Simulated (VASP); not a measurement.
# BiTe (P6_3/mmc) in VASP: further runs

Aim: see how the results for BiTe move with the level of theory and the settings. Levels: LDA, PBE. Tasks: single point.

All numbers are computed with VASP 6.6.1; they aren't measurements. Logs are shortened: lines on timing, memory, paths and dates and some standing lists are left out, and cuts for length are marked.

### Step 1. The cell of the first run

The structure is hexagonal, space group P6_3/mmc (No. 194). The conventional cell has a = 4.195 Å, b = 4.195 Å, c = 8.712 Å, α = 90.00°, β = 90.00°, γ = 120.00°. Bi (site symmetry -6m2) has 6 Te at 3.26 Å and 6 Bi at 4.19 Å within 4.3 Å. Within 4.4 Å of Te (site symmetry -3m) lie 6 Bi at 3.26 Å and 8 Te at 4.19 to 4.36 Å.

### Step 2. Single point, LDA

INCAR

```
SYSTEM = BiTe
PREC     = Accurate       ! precision mode
ENCUT    = 520            ! plane-wave cutoff, eV
EDIFF    = 1E-6           ! SCF threshold, eV
ISMEAR   = 0              ! smearing method
SIGMA    = 0.05           ! smearing width, eV
LREAL    = .False.        ! projectors in reciprocal space
LASPH    = .True.         ! aspherical terms in the spheres
NELM     = 60             ! most SCF steps
ALGO     = Normal         ! electronic algorithm
ISIF     = 2              ! what is computed and relaxed
LWAVE    = .False.        ! write WAVECAR
LCHARG   = .False.        ! write CHGCAR
NBANDS   = 29             ! bands
```

KPOINTS

```
regular mesh
0
Gamma
  8 8 6
  0 0 0
```

POSCAR

```
BiTe
1.0
    4.1949357470      0.0000000000      0.0000000000
   -2.0974678735      3.6329209241      0.0000000000
    0.0000000000      0.0000000000      8.7122958338
Bi Te
2 2
Direct
    0.3333333333      0.6666666667      0.2500000000
    0.6666666667      0.3333333333      0.7500000000
    0.0000000000      0.0000000000      0.0000000000
    0.0000000000      0.0000000000      0.5000000000
```

Potentials or basis: VASP PAW LDA potentials, release 64 (Bi_d, Te).

The run is started by

```console
$ cat potpaw_LDA.64/Bi_d/POTCAR potpaw_LDA.64/Te/POTCAR > POTCAR
$ mpirun -np 1 vasp_std > vasp.out
```

OUTCAR:

```text
SYSTEM = BiTe
   PREC = Accurate
   ENCUT = 520
   EDIFF = 1E-6
   ISMEAR = 0
   LREAL = .False.
   LASPH = .True.
   NELM = 60
   ISIF = 2

 ion  position               nearest neighbor table
   1  0.333  0.667  0.250-   3 3.26   4 3.26   3 3.26   4 3.26   3 3.26   4 3.26
   2  0.667  0.333  0.750-   3 3.26   4 3.26   3 3.26   4 3.26   3 3.26   4 3.26
   3  0.000  0.000  0.000-   1 3.26   2 3.26   1 3.26   2 3.26   2 3.26   1 3.26
   4  0.000  0.000  0.500-   1 3.26   2 3.26   1 3.26   2 3.26   2 3.26   1 3.26

  LATTYP: Found a hexagonal cell.
 ALAT       =     4.1949357470
 C/A-ratio  =     2.0768603762

  Lattice vectors:

 A1 = (   4.1949357470,   0.0000000000,   0.0000000000)
 A2 = (  -2.0974678735,   3.6329209241,   0.0000000000)
 A3 = (   0.0000000000,   0.0000000000,   8.7122958338)

Analysis of symmetry for initial positions (statically):
=====================================================================
 Subroutine PRICEL returns:
 Original cell was already a primitive cell.

 Routine SETGRP: Setting up the symmetry group for a
 hexagonal supercell.

 Subroutine GETGRP returns: Found 24 space group operations
 (whereof 12 operations were pure point group operations)
 out of a pool of 24 trial point group operations.

The static configuration has the point symmetry D_3d.
 The point group associated with its full space group is D_6h.

Analysis of symmetry for dynamics (positions and initial velocities):
=====================================================================
 Subroutine PRICEL returns:
 Original cell was already a primitive cell.

 Routine SETGRP: Setting up the symmetry group for a
 hexagonal supercell.

 Subroutine GETGRP returns: Found 24 space group operations
 (whereof 12 operations were pure point group operations)
 out of a pool of 24 trial point group operations.

The dynamic configuration has the point symmetry D_3d.
 The point group associated with its full space group is D_6h.

 Subroutine INISYM returns: Found 24 space group operations
 (whereof 12 operations are pure point group operations),
 and found     1 'primitive' translations

----------------------------------------------------------------------------------------

                                     Primitive cell

  volume of cell :     132.7743

  direct lattice vectors                    reciprocal lattice vectors
     4.194935747  0.000000000  0.000000000     0.238382674  0.137630301  0.000000000
    -2.097467873  3.632920924  0.000000000     0.000000000  0.275260602  0.000000000
     0.000000000  0.000000000  8.712295834     0.000000000  0.000000000  0.114780308

  length of vectors
     4.194935747  4.194935747  8.712295834     0.275260602  0.275260602  0.114780308

  position of ions in fractional coordinates (direct lattice)
     0.333333333  0.666666667  0.250000000
     0.666666667  0.333333333  0.750000000
     0.000000000  0.000000000  0.000000000
     0.000000000  0.000000000  0.500000000

  ion indices of the primitive-cell ions
   primitive index   ion index
                 1           1
                 2           2
                 3           3
                 4           4

----------------------------------------------------------------------------------------

 KPOINTS: regular mesh

Automatic generation of k-mesh.
 Grid dimensions read from file:
 generate k-points for:    8    8    6

 Generating k-lattice:

  Cartesian coordinates                     Fractional coordinates (reciprocal lattice)
     0.029797834  0.017203788  0.000000000     0.125000000  0.000000000  0.000000000
     0.000000000  0.034407575  0.000000000     0.000000000  0.125000000  0.000000000
     0.000000000  0.000000000  0.019130051     0.000000000  0.000000000  0.166666667

  Length of vectors
     0.034407575  0.034407575  0.019130051

  Shift w.r.t. Gamma in fractional coordinates (k-lattice)
     0.000000000  0.000000000  0.000000000

 Subroutine IBZKPT returns following result:
 ===========================================

 Found     40 irreducible k-points:

 Following reciprocal coordinates:
            Coordinates               Weight
  0.000000  0.000000  0.000000      1.000000
  0.125000 -0.000000  0.000000      6.000000
  0.250000 -0.000000  0.000000      6.000000
  0.375000 -0.000000  0.000000      6.000000
  0.500000 -0.000000  0.000000      3.000000
  0.125000  0.125000  0.000000      6.000000
[... 16 lines left out ...]
  0.250000 -0.000000  0.333333     12.000000
  0.375000 -0.000000  0.333333     12.000000
 [... further k-points ...]
   k-points           NKPTS =     40   k-points in BZ     NKDIM =     40   number of bands    NBANDS=     29
   number of dos      NEDOS =    301   number of ions     NIONS =      4
   total plane-waves  NPLWV =  71680
   dimension x,y,z NGX =    32 NGY =   32 NGZ =   70
   dimension x,y,z NGXF=    64 NGYF=   64 NGZF=  140
   ions per type =               2   2
   NGX,Y,Z   is equivalent  to a cutoff of  12.68, 12.68, 13.36 a.u.
   NGXF,Y,Z  is equivalent  to a cutoff of  25.36, 25.36, 26.71 a.u.
 SYSTEM =  BiTe
   PREC   = accura    normal or accurate (medium, high low for compatibility)
   ISTART =      0    job   : 0-new  1-cont  2-samecut
   ICHARG =      2    charge: 1-file 2-atom 10-const
   ISPIN  =      1    spin polarized calculation?
   LNONCOLLINEAR =      F non collinear calculations
   LSORBIT =      F    spin-orbit coupling
   LASPH  =      T    aspherical Exc in radial PAW
   ENCUT  =  520.0 eV  38.22 Ry    6.18 a.u.   7.80  7.80 16.20*2*pi/ulx,y,z
   NELM   =     60;   NELMIN=  2; NELMDL= -5     # of ELM steps
   EDIFF  = 0.1E-05   stopping-criterion for ELM
   LREAL  =      F    real-space projection
   EDIFFG = 0.1E-04   stopping-criterion for IOM
   NSW    =      0    number of steps for IOM
   IBRION =     -1    ionic relax: 0-MD 1-quasi-New 2-CG
   NFREE  =      0    steps in history (QN), initial steepest desc. (CG)
   ISIF   =      2    stress and relaxation
   ISYM   =      2    0-nonsym 1-usesym 2-fastsym
   POTIM  = 0.5000    time-step for ionic-motion
   TEBEG  =    0.0;   TEEND  =   0.0 temperature during run
   PSTRESS=    0.0 pullay stress
   NELECT =      42.0000    total number of electrons
   NUPDOWN=      -1.0000    fix difference up-down
   EMIN   =  10.00;   EMAX   =-10.00  energy-range for DOS
   EFERMI =   0.00;   METHOD = LEGACY
   ISMEAR =     0;   SIGMA  =   0.05  broadening in eV -4-tet -1-fermi 0-gaus
   EFERMI_NEDOS =   21; number of points for ismear=-14 and -15
   IALGO  =     38    algorithm
   IMIX   =      4    mixing-type and parameters
     AMIX     =   0.40;   BMIX     =  1.00
     AMIX_MAG =   1.60;   BMIX_MAG =  1.00
  volume/ion in A,a.u.               =      33.19       224.00
  Fermi-wavevector in a.u.,A,eV,Ry     =   1.115458  2.107910 16.929008  1.244247
  Thomas-Fermi vector in A             =   2.252063
   LORBIT       =      0    0 simple, 1 ext, 2 COOP (PROOUT), +10 PAW based schemes
   GGA     = CA    functional components
   LHFCALC =     F    Hartree Fock is set to
   AEXX    =    0.0000 exact exchange contribution
   IVDW    =     0    specifies the selected vdW correction
   LEPSILON=     F    determine dielectric tensor
   LRPA    =     F    only Hartree local field effects (RPA)
 non-spin polarized calculation
 Gauss-broadening in eV      SIGMA  =   0.05
  energy-cutoff  :      520.00
  volume of cell :      132.77
 maximum number of plane-waves:      3603
 NGX is ok and might be reduce to    32

 number of electron      42.0000001 magnetization

 Free energy of the ion-electron system (eV)
  ---------------------------------------------------
  ext. energy  EPLUGINS =         0.00000000
  ---------------------------------------------------
  free energy    TOTEN  =       -16.88233024 eV

  energy without entropy =      -16.87870194  energy(sigma->0) =      -16.88051609

 E-fermi :   6.5840     XC(G=0):  -9.7964

 val. band max:        6.5792774477   @ k =   0.3750   0.1250   0.5000
 cond. band min:       6.5914409945   @ k =   0.3750  -0.0000   0.0000
 fundamental gap:      0.0121635469
 Fermi energy:         6.5839590975

 k-point     1 :       0.0000    0.0000    0.0000
  band No.  band energies     occupation
      1     -16.6035      2.00000
      2     -16.6005      2.00000
      3     -16.5916      2.00000
      4     -16.5916      2.00000
      5     -16.5914      2.00000
      6     -16.5914      2.00000
[... 21 lines left out ...]
     28      12.3901      0.00000
     29      12.5634      0.00000

 k-point     2 :       0.1250   -0.0000    0.0000
  band No.  band energies     occupation
      1     -16.6019      2.00000
      2     -16.5991      2.00000
      3     -16.5942      2.00000
      4     -16.5927      2.00000
      5     -16.5926      2.00000
      6     -16.5911      2.00000
[... 21 lines left out ...]
     28      11.7198      0.00000
     29      13.0087      0.00000

 k-point     3 :       0.2500   -0.0000    0.0000
  band No.  band energies     occupation
      1     -16.5996      2.00000
      2     -16.5995      2.00000
      3     -16.5979      2.00000
      4     -16.5964      2.00000
      5     -16.5944      2.00000
      6     -16.5913      2.00000
[... 21 lines left out ...]
     28      12.1158      0.00000
     29      12.5372      0.00000

 k-point     4 :       0.3750   -0.0000    0.0000
  band No.  band energies     occupation
      1     -16.6048      2.00000
      2     -16.6003      2.00000
      3     -16.5996      2.00000
      4     -16.5988      2.00000
      5     -16.5958      2.00000
      6     -16.5919      2.00000
[... 597 lines left out ...]
     28      11.9943      0.00000
     29      12.2444      0.00000

 k-point    23 :       0.2500   -0.0000    0.3333
  band No.  band energies     occupation
      1     -16.5998      2.00000
      2     -16.5993      2.00000
      3     -16.5977      2.00000
      4     -16.5970      2.00000
      5     -16.5936      2.00000
      6     -16.5921      2.00000
[... 21 lines left out ...]
     28      11.7356      0.00000
     29      12.8100      0.00000

 k-point    24 :       0.3750   -0.0000    0.3333
  band No.  band energies     occupation
      1     -16.6040      2.00000
      2     -16.6018      2.00000
      3     -16.5992      2.00000
      4     -16.5989      2.00000
      5     -16.5948      2.00000
      6     -16.5929      2.00000
[... 21 lines left out ...]
     28      11.6342      0.00000
     29      13.8231      0.00000

 [... further k-points ...]

------------------------ aborting loop because EDIFF is reached ----------------------------------------

  FORCE on cell =-STRESS in cart. coord.  units (eV):
  Direction    XX          YY          ZZ          XY          YZ          ZX
  --------------------------------------------------------------------------------------
  -------------------------------------------------------------------------------------
  Total       -2.7429881     -2.7429881     -3.3682163      0.0000000      0.0000000     -0.0000000
  in kB      -33.0994386    -33.0994386    -40.6440224      0.0000000      0.0000000     -0.0000000
  external PRESSURE =     -35.6142999 kB  Pullay stress =       0.0000000 kB

 VOLUME and BASIS-vectors are now :
 -----------------------------------------------------------------------------
  energy-cutoff  :      520.00
  volume of cell :      132.77
      direct lattice vectors                 reciprocal lattice vectors
     4.194935747  0.000000000  0.000000000     0.238382674  0.137630301  0.000000000
    -2.097467873  3.632920924  0.000000000     0.000000000  0.275260602  0.000000000
     0.000000000  0.000000000  8.712295834     0.000000000  0.000000000  0.114780308

 POSITION                                       TOTAL-FORCE (eV/Angst)
 -----------------------------------------------------------------------------------
     -0.00000      2.42195      2.17807        -0.000000     -0.000000      0.000000
      2.09747      1.21097      6.53422         0.000000      0.000000      0.000000
      0.00000      0.00000      0.00000        -0.000000      0.000000      0.000000
      0.00000      0.00000      4.35615        -0.000000      0.000000      0.000000
 -----------------------------------------------------------------------------------
    total drift:                                0.000000     -0.000000      0.000000

  FREE ENERGIE OF THE ION-ELECTRON SYSTEM (eV)
  ---------------------------------------------------
  free  energy   TOTEN  =       -16.8823302383 eV

  energy  without entropy=      -16.8787019392  energy(sigma->0) =      -16.88051609
```

Wall time 2 min (1 thread of Intel Xeon Platinum 8559C (Emerald Rapids), shared host); peak memory 0.28 GiB.

Results:

| Item | Value |
| --- | --- |
| Free energy | -16.8823 eV |
| Pressure | -3.6 GPa |
| Band gap on the k mesh | zero (bands 21 and 22 overlap by 2.58 eV) |

Caveat: the cell stands under tension; spin-orbit coupling is left out, which moves the levels of the heavy elements.

### Step 3. Single point, PBE (33.86 Å³/atom)

This run uses another cell than the first one, of 33.86 Å³/atom.

INCAR

```
PREC     = Accurate       # precision mode
ENCUT    = 520            # plane-wave cutoff, eV
EDIFF    = 1E-6           # SCF threshold, eV
ISMEAR   = 0              # smearing method
SIGMA    = 0.05           # smearing width, eV
LREAL    = F              # projectors in reciprocal space
LASPH    = T              # aspherical terms in the spheres
NELM     = 80             # most SCF steps
ALGO     = Normal         # electronic algorithm
ISIF     = 2              # what is computed and relaxed
LWAVE    = F              # write WAVECAR
LCHARG   = F              # write CHGCAR
GGA      = PE             # functional
NBANDS   = 29             # bands
```

KPOINTS

```
Automatic mesh
0
Gamma
  8 8 6
```

POSCAR

```
BiTe
1.0
    4.2327920217      0.0000000000      0.0000000000
   -2.1163960108      3.6657054197      0.0000000000
    0.0000000000      0.0000000000      8.7282977335
Bi Te
2 2
Direct
    0.3333333333      0.6666666667      0.2500000000
    0.6666666667      0.3333333333      0.7500000000
    0.0000000000      0.0000000000      0.0000000000
    0.0000000000      0.0000000000      0.5000000000
```

Potentials or basis: VASP PAW PBE potentials, release 64 (Bi_d, Te).

The run is started by

```console
$ cat potpaw_PBE.64/Bi_d/POTCAR potpaw_PBE.64/Te/POTCAR > POTCAR
$ mpirun -np 1 vasp_std > vasp.out
```

Wall time 2 min (1 thread of Intel Xeon Platinum 8559C (Emerald Rapids), shared host); peak memory 0.31 GiB.

The run converged. Its results:

| Item | Value |
| --- | --- |
| Free energy | -14.2453 eV |
| Pressure | -0.9 GPa |
| Band gap on the k mesh | zero (bands 21 and 22 overlap by 2.49 eV) |

Levels at points of the mesh, in eV from the Fermi level:
```tsv
k point	band 19	band 20	band 21	band 22	band 23	band 24
(0.00, 0.00, 0.00)	-0.78	-0.78	0.39	0.44	0.44	2.02
(0.50, 0.00, 0.00)	-1.72	-1.71	-1.49	-0.76	-0.32	2.24
(0.00, 0.00, 0.50)	-1.31	-1.31	1.28	1.28	1.28	1.28
(0.50, 0.00, 0.50)	-2.53	-2.53	0.67	0.67	1.44	1.44
```

Caveat: spin-orbit coupling is left out, which moves the levels of the heavy elements.
